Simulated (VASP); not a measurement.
# Hf16N (a cell with a defect) in VASP: single point with PBE

Aim: the single point of Hf16N (a cell with a defect) with PBE.

All numbers are computed with VASP 6.6.1; they aren't measurements. Logs are shortened: lines on timing, memory, paths and dates and some standing lists are left out, and cuts for length are marked.

## Step 1: The cell of the first run

The cell holds a defect, 17 atoms: a = 6.411 Å, b = 6.411 Å, c = 10.122 Å, α = 90.00°, β = 90.00°, γ = 120.00°.

## Step 2: Single point, PBE

Input file INCAR:

```
PREC = Accurate
ENCUT = 520
EDIFF = 1E-6
ISMEAR = 1
SIGMA = 0.1
LREAL = Auto
LASPH = True
NELM = 60
ALGO = Normal
ISIF = 2
LWAVE = False
LCHARG = False
GGA = PE
NBANDS = 96
```

Input file KPOINTS:

```
Automatic mesh
0
Gamma
  3 3 2
```

Input file POSCAR:

```
Hf16N
1.0
    6.4112933600      0.0000000000      0.0000000000
   -3.2056466800      5.5523429200      0.0000000000
    0.0000000000      0.0000000000     10.1215442000
Hf N
16 1
Direct
    0.1613578963      0.3301454947      0.1238171741
    0.3263136011      0.1526647421      0.3722016054
    0.1644622039      0.3317069977      0.6284462997
    0.3358409046      0.1717143580      0.8775447525
    0.1659823462      0.8326976677      0.1199714170
    0.3249077658      0.6719817298      0.3721950846
    0.1659939577      0.8327068531      0.6328011688
    0.3354736167      0.6631285303      0.8775364534
    0.6686132087      0.3306161068      0.1237834836
    0.8324364565      0.1660371150      0.3730139320
    0.6670163595      0.3321147535      0.6284456081
    0.8327837389      0.1659358965      0.8763358461
    0.6681227465      0.8371855029      0.1238060098
    0.8456452577      0.6731886077      0.3721961714
    0.6665819391      0.8340920341      0.6284339498
    0.8272767055      0.6634984642      0.8775372438
    0.4990371761      0.4994507796      0.4388860941
```

Potentials or basis: VASP PAW PBE potentials, release 64 (Hf_pv, N).

Launch:

```bash
$ cat potpaw_PBE.64/Hf_pv/POTCAR potpaw_PBE.64/N/POTCAR > POTCAR
$ mpirun -np 1 vasp_std > vasp.out
```

OUTCAR:

```text
PREC = Accurate
   ENCUT = 520
   EDIFF = 1E-6
   ISMEAR = 1
   LREAL = Auto
   LASPH = True
   NELM = 60
   ISIF = 2
   GGA = PE

 ion  position               nearest neighbor table
   1  0.161  0.330  0.124-  12 3.10   4 3.10   8 3.10  10 3.11   6 3.15   2 3.15   9 3.16  13 3.16
                             5 3.20   5 3.21  13 3.25   9 3.25
   2  0.326  0.153  0.372-  17 2.04   6 3.08  14 3.08   5 3.11   9 3.15   1 3.15   7 3.18  10 3.20
                            10 3.21  11 3.21   3 3.21  14 3.33   6 3.33
   3  0.164  0.332  0.628-  17 2.67  12 3.11   4 3.12   8 3.12  10 3.18  11 3.19  15 3.19   7 3.20
                             7 3.21   6 3.21   2 3.21  15 3.22  11 3.22
   4  0.336  0.172  0.878-   5 3.09   9 3.10   1 3.10   7 3.11  11 3.12   3 3.12   8 3.15  16 3.15
                            12 3.20  12 3.21  16 3.26   8 3.26
   5  0.166  0.833  0.120-  16 3.09   4 3.09   8 3.09   6 3.11   2 3.11  14 3.11   9 3.20   1 3.20
                            13 3.21  13 3.21   1 3.21   9 3.21
   6  0.325  0.672  0.372-  17 2.04  14 3.08   2 3.08   5 3.11   1 3.15  13 3.15   7 3.18  10 3.20
                             3 3.21  10 3.21  15 3.21   2 3.33  14 3.33
   7  0.166  0.833  0.633-  16 3.11   4 3.11   8 3.11   6 3.18   2 3.18  14 3.18   3 3.20  11 3.20
                            15 3.21  15 3.21  11 3.21   3 3.21
   8  0.335  0.663  0.878-   5 3.09  13 3.10   1 3.10   7 3.11  15 3.12   3 3.12   4 3.15  16 3.15
                            12 3.21  12 3.21  16 3.26   4 3.26
   9  0.669  0.331  0.124-  12 3.10   4 3.10  16 3.10  10 3.11   2 3.15  14 3.15   1 3.16  13 3.16
                             5 3.20   5 3.21  13 3.25   1 3.25
  10  0.832  0.166  0.373-   9 3.11  13 3.11   1 3.11  11 3.17  15 3.17   3 3.18   6 3.20   2 3.20
                            14 3.20  14 3.21   2 3.21   6 3.21
  11  0.667  0.332  0.628-  17 2.67  12 3.11   4 3.12  16 3.12  10 3.17   3 3.19  15 3.19   7 3.20
                             7 3.21   2 3.21  14 3.21  15 3.22   3 3.22
  12  0.833  0.166  0.876-   1 3.10  13 3.10   9 3.10   3 3.11  15 3.11  11 3.11  16 3.20   4 3.20
                             8 3.21   8 3.21   4 3.21  16 3.21
  13  0.668  0.837  0.124-  12 3.10   8 3.10  16 3.10  10 3.11  14 3.15   6 3.15   1 3.16   9 3.16
                             5 3.21   5 3.21   9 3.25   1 3.25
  14  0.846  0.673  0.372-  17 2.04   6 3.08   2 3.08   5 3.11  13 3.15   9 3.15   7 3.18  10 3.20
                            15 3.21  10 3.21  11 3.21   2 3.33   6 3.33
  15  0.667  0.834  0.628-  17 2.67  12 3.11   8 3.12  16 3.12  10 3.17   3 3.19  11 3.19   7 3.21
                             7 3.21  14 3.21   6 3.21  11 3.22   3 3.22
  16  0.827  0.663  0.878-   5 3.09  13 3.10   9 3.10   7 3.11  15 3.12  11 3.12   4 3.15   8 3.15
                            12 3.20  12 3.21   8 3.26   4 3.26
  17  0.499  0.499  0.439-  14 2.04   6 2.04   2 2.04   3 2.67  15 2.67  11 2.67

  LATTYP: Found a hexagonal cell.
 ALAT       =     6.4112933600
 C/A-ratio  =     1.5787055172

  Lattice vectors:

 A1 = (   6.4112933600,   0.0000000000,   0.0000000000)
 A2 = (  -3.2056466800,   5.5523429200,   0.0000000000)
 A3 = (   0.0000000000,   0.0000000000,  10.1215442000)

Analysis of symmetry for initial positions (statically):
=====================================================================
 Subroutine PRICEL returns:
 Original cell was already a primitive cell.

 Routine SETGRP: Setting up the symmetry group for a
 hexagonal supercell.

 Subroutine GETGRP returns: Found  1 space group operations
 (whereof  1 operations were pure point group operations)
 out of a pool of 24 trial point group operations.

The static configuration has the point symmetry C_1 .

Analysis of symmetry for dynamics (positions and initial velocities):
=====================================================================
 Subroutine PRICEL returns:
 Original cell was already a primitive cell.

 Routine SETGRP: Setting up the symmetry group for a
 hexagonal supercell.

 Subroutine GETGRP returns: Found  1 space group operations
 (whereof  1 operations were pure point group operations)
 out of a pool of 24 trial point group operations.

The dynamic configuration has the point symmetry C_1 .

 Subroutine INISYM returns: Found  1 space group operations
 (whereof  1 operations are pure point group operations),
 and found     1 'primitive' translations

----------------------------------------------------------------------------------------

                                     Primitive cell

  volume of cell :     360.3037

[... 54 lines left out ...]

 Generating k-lattice:

  Cartesian coordinates                     Fractional coordinates (reciprocal lattice)
     0.051991590  0.030017358  0.000000000     0.333333333  0.000000000  0.000000000
     0.000000000  0.060034717  0.000000000     0.000000000  0.333333333  0.000000000
     0.000000000  0.000000000  0.049399577     0.000000000  0.000000000  0.500000000

  Length of vectors
     0.060034717  0.060034717  0.049399577

  Shift w.r.t. Gamma in fractional coordinates (k-lattice)
     0.000000000  0.000000000  0.000000000

 Subroutine IBZKPT returns following result:
 ===========================================

 Found     10 irreducible k-points:

 Following reciprocal coordinates:
            Coordinates               Weight
  0.000000  0.000000  0.000000      1.000000
  0.333333  0.000000  0.000000      2.000000
  0.000000  0.333333  0.000000      2.000000
 -0.333333  0.333333  0.000000      2.000000
  0.333333  0.333333  0.000000      2.000000
  0.000000  0.000000  0.500000      1.000000
  0.333333  0.000000  0.500000      2.000000
  0.000000  0.333333  0.500000      2.000000
 -0.333333  0.333333  0.500000      2.000000
  0.333333  0.333333  0.500000      2.000000
   k-points           NKPTS =     10   k-points in BZ     NKDIM =     10   number of bands    NBANDS=     96
   number of dos      NEDOS =    301   number of ions     NIONS =     17
   total plane-waves  NPLWV = 184320
   dimension x,y,z NGX =    48 NGY =   48 NGZ =   80
   dimension x,y,z NGXF=    96 NGYF=   96 NGZF=  160
   ions per type =              16   1
   NGX,Y,Z   is equivalent  to a cutoff of  12.45, 12.45, 13.14 a.u.
   NGXF,Y,Z  is equivalent  to a cutoff of  24.89, 24.89, 26.28 a.u.
 SYSTEM =  unknown system
   PREC   = accura    normal or accurate (medium, high low for compatibility)
   ISTART =      0    job   : 0-new  1-cont  2-samecut
   ICHARG =      2    charge: 1-file 2-atom 10-const
   ISPIN  =      1    spin polarized calculation?
   LNONCOLLINEAR =      F non collinear calculations
   LSORBIT =      F    spin-orbit coupling
   LASPH  =      T    aspherical Exc in radial PAW
   ENCUT  =  520.0 eV  38.22 Ry    6.18 a.u.  11.92 11.92 18.82*2*pi/ulx,y,z
   NELM   =     60;   NELMIN=  2; NELMDL= -5     # of ELM steps
   EDIFF  = 0.1E-05   stopping-criterion for ELM
   LREAL  =      T    real-space projection
   EDIFFG = 0.1E-04   stopping-criterion for IOM
   NSW    =      0    number of steps for IOM
   IBRION =     -1    ionic relax: 0-MD 1-quasi-New 2-CG
   NFREE  =      0    steps in history (QN), initial steepest desc. (CG)
   ISIF   =      2    stress and relaxation
   ISYM   =      2    0-nonsym 1-usesym 2-fastsym
   POTIM  = 0.5000    time-step for ionic-motion
   TEBEG  =    0.0;   TEEND  =   0.0 temperature during run
   PSTRESS=    0.0 pullay stress
   NELECT =     165.0000    total number of electrons
   NUPDOWN=      -1.0000    fix difference up-down
   EMIN   =  10.00;   EMAX   =-10.00  energy-range for DOS
   EFERMI =   0.00;   METHOD = LEGACY
   ISMEAR =     1;   SIGMA  =   0.10  broadening in eV -4-tet -1-fermi 0-gaus
   EFERMI_NEDOS =   21; number of points for ismear=-14 and -15
   IALGO  =     38    algorithm
   IMIX   =      4    mixing-type and parameters
     AMIX     =   0.40;   BMIX     =  1.00
     AMIX_MAG =   1.60;   BMIX_MAG =  1.00
  volume/ion in A,a.u.               =      21.19       143.03
  Fermi-wavevector in a.u.,A,eV,Ry     =   1.261866  2.384581 21.664636  1.592306
  Thomas-Fermi vector in A             =   2.395303
   LORBIT       =      0    0 simple, 1 ext, 2 COOP (PROOUT), +10 PAW based schemes
   GGA     = PE    functional components
   LHFCALC =     F    Hartree Fock is set to
   AEXX    =    0.0000 exact exchange contribution
   IVDW    =     0    specifies the selected vdW correction
   LEPSILON=     F    determine dielectric tensor
   LRPA    =     F    only Hartree local field effects (RPA)
 non-spin polarized calculation
 Methfessel and Paxton  Order N= 1 SIGMA  =   0.10
  energy-cutoff  :      520.00
  volume of cell :      360.30
 maximum number of plane-waves:      9744
   NGX = 23   NGY = 23   NGZ = 37

 number of electron     165.0000011 magnetization

 Free energy of the ion-electron system (eV)
  ---------------------------------------------------
  ext. energy  EPLUGINS =         0.00000000
  ---------------------------------------------------
  free energy    TOTEN  =      -169.17032747 eV

  energy without entropy =     -169.16331484  energy(sigma->0) =     -169.16798993

 E-fermi :   5.0662     XC(G=0): -11.3522

 val. band max:        5.0521514797   @ k =   0.3333   0.3333   0.5000
 cond. band min:       5.0680706780   @ k =   0.3333   0.3333   0.5000
 fundamental gap:      0.0159191983
 Fermi energy:         5.0661531743

 k-point     1 :       0.0000    0.0000    0.0000
  band No.  band energies     occupation
      1     -26.0499      2.00000
      2     -26.0073      2.00000
      3     -25.9643      2.00000
      4     -25.9642      2.00000
      5     -25.9377      2.00000
      6     -25.9342      2.00000
[... 959 lines left out ...]
     93       5.7579     -0.00000
     94       5.9608     -0.00000
 [bands above 94 left out]

------------------------ aborting loop because EDIFF is reached ----------------------------------------

  FORCE on cell =-STRESS in cart. coord.  units (eV):
  Direction    XX          YY          ZZ          XY          YZ          ZX
  --------------------------------------------------------------------------------------
  -------------------------------------------------------------------------------------
  Total        3.8359975      3.8135444      5.9153238     -0.0124218     -0.0018400      0.0016328
  in kB       17.0576891     16.9578457     26.3039155     -0.0552366     -0.0081819      0.0072605
  external PRESSURE =      20.1064834 kB  Pullay stress =       0.0000000 kB

 VOLUME and BASIS-vectors are now :
 -----------------------------------------------------------------------------
  energy-cutoff  :      520.00
  volume of cell :      360.30
      direct lattice vectors                 reciprocal lattice vectors
     6.411293360  0.000000000  0.000000000     0.155974769  0.090052075  0.000000000
    -3.205646680  5.552342920  0.000000000     0.000000000  0.180104150  0.000000000
     0.000000000  0.000000000 10.121544200     0.000000000  0.000000000  0.098799154

 POSITION                                       TOTAL-FORCE (eV/Angst)
 -----------------------------------------------------------------------------------
     -0.02382      1.83308      1.25322         0.097178      0.056421     -0.112869
      1.60270      0.84765      3.76726        -0.004557      0.386712     -0.497014
     -0.00892      1.84175      6.36085         0.220099      0.129647     -0.361066
      1.60272      0.95342      8.88211        -0.001689     -0.081468     -0.128250
     -1.60517      4.62342      1.21430         0.001762      0.002104     -0.086494
     -0.07106      3.73107      3.76719         0.344066     -0.183792     -0.497913
[... 9 lines left out ...]
      3.17697      3.68397      8.88203         0.067804      0.036757     -0.127106
      1.59841      2.77312      4.44221         0.001056     -0.008340      4.393285
 -----------------------------------------------------------------------------------
    total drift:                                0.003021      0.000148      0.002357

  FREE ENERGIE OF THE ION-ELECTRON SYSTEM (eV)
  ---------------------------------------------------
  free  energy   TOTEN  =      -169.1703274731 eV

  energy  without entropy=     -169.1633148410  energy(sigma->0) =     -169.16798993
```

Run time: 11 min. Hardware: 1 thread of Intel Xeon Platinum 8559C (Emerald Rapids), shared host; peak memory 0.54 GiB.

What came out:

```
Free energy            : -169.1703 eV
Pressure               : 2.0 GPa
Largest force          : 4.393 eV/Å
Band gap on the k mesh : zero (an odd number of electrons rules out a gap without spin polarisation)
```

Forces on the atoms (eV/Å):
```
Hf   0.097  0.056 -0.113
Hf  -0.005  0.387 -0.497
Hf   0.220  0.130 -0.361
Hf  -0.002 -0.081 -0.128
Hf   0.002  0.002 -0.086
Hf   0.344 -0.184 -0.498
Hf   0.001  0.002 -0.336
Hf  -0.072  0.038 -0.128
Hf  -0.100  0.053 -0.111
Hf   0.000 -0.003 -0.464
Hf  -0.224  0.123 -0.362
Hf  -0.003  0.003 -0.210
Hf  -0.003 -0.110 -0.111
Hf  -0.323 -0.192 -0.500
Hf  -0.003 -0.251 -0.362
Hf   0.068  0.037 -0.127
N    0.001 -0.008  4.393
```

Stress tensor (GPa, compression positive):
```
 1.71 -0.01  0.00
-0.01  1.70  0.00
 0.00  0.00  2.63
```

Levels at points of the mesh, in eV from the Fermi level:
| k point | band 79 | band 80 | band 81 | band 82 | band 83 | band 84 | band 85 | band 86 |
| --- | --- | --- | --- | --- | --- | --- | --- | --- |
| (0.00, 0.00, 0.00) | -0.58 | -0.21 | 0.24 | 0.46 | 0.74 | 0.76 | 0.79 | 0.79 |
| (0.00, 0.00, 0.50) | -0.98 | -0.47 | 0.21 | 0.78 | 0.90 | 0.90 | 0.91 | 1.03 |

Caveat: the k points lie up to 0.38 Å⁻¹ apart, too coarse for converged energies and pressures of a metal; spin-orbit coupling is left out, which moves the levels of the heavy elements.
